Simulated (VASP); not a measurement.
**Co: single point with revPBE**

Co:

```
Co
1.0
     2.45398    0.00000    0.00000
    -1.22699    2.12521    0.00000
     0.00000    0.00000    8.03395
Co
4
Direct
  0.66667 0.33333 0.75000
  0.00000 0.00000 0.50000
  0.33333 0.66667 0.25000
  0.00000 0.00000 0.00000
```

```yaml
Program: VASP 6.6.1
Task: single point
Functional: revPBE
Potentials_or_basis: VASP PAW PBE potentials, release 64 (Co)
Cutoff: 520 eV
k_mesh: 12 × 12 × 4
Occupations: fermi-dirac, width 0.05 eV
Spin: collinear spin, ferromagnetic start
Starting_moments: "[2.0, 2.0, 2.0, 2.0] μB"
```

The pressure is 13.0 GPa and the net moment is 6.53 μB per cell. The site moments are Co +1.66, +1.63 (each value once) μB and the valence electrons inside the program's atomic spheres are Co 8.34, 8.35 (each value once).

Stress tensor (GPa, compression positive):
```
14.38  0.00  0.00
 0.00 14.38  0.00
 0.00  0.00 10.37
```

Levels at points of the mesh, in eV from the Fermi level:
Spin up:
| k point | band 20 | band 21 | band 22 | band 23 | band 24 | band 25 |
| --- | --- | --- | --- | --- | --- | --- |
| (0.00, 0.00, 0.00) | -1.21 | -1.21 | -0.81 | -0.81 | -0.30 | 6.43 |
| (0.50, 0.00, 0.00) | -0.52 | 0.28 | 1.41 | 2.57 | 3.22 | 7.24 |
| (0.00, 0.00, 0.50) | -1.69 | -0.98 | -0.98 | -0.98 | -0.98 | 9.45 |
| (0.50, 0.00, 0.50) | -0.56 | 1.29 | 1.29 | 2.90 | 2.90 | 7.58 |
Spin down:
| k point | band 10 | band 11 | band 12 | band 13 | band 14 | band 15 | band 16 | band 17 | band 18 | band 19 |
| --- | --- | --- | --- | --- | --- | --- | --- | --- | --- | --- |
| (0.00, 0.00, 0.00) | -1.17 | -1.17 | -0.88 | -0.88 | -0.83 | -0.83 | -0.38 | 0.07 | 0.07 | 0.43 |
| (0.50, 0.00, 0.00) | -1.17 | -0.84 | -0.10 | -0.06 | 0.50 | 1.24 | 1.26 | 1.27 | 1.29 | 1.34 |
| (0.00, 0.00, 0.50) | -1.08 | -1.08 | -1.08 | -0.97 | -0.97 | -0.97 | -0.97 | 0.25 | 0.25 | 0.25 |
| (0.50, 0.00, 0.50) | -0.89 | -0.87 | -0.87 | -0.25 | -0.25 | 0.85 | 0.85 | 1.25 | 1.25 | 1.36 |

Wall time 79 s on 1 thread of Intel(R) Xeon(R) 6975P-C (Granite Rapids) (shared host), peak memory 0.23 GiB.

Caveat: the cell stands under pressure; the PAW data sets were made with another functional, which shifts forces and pressure a little.
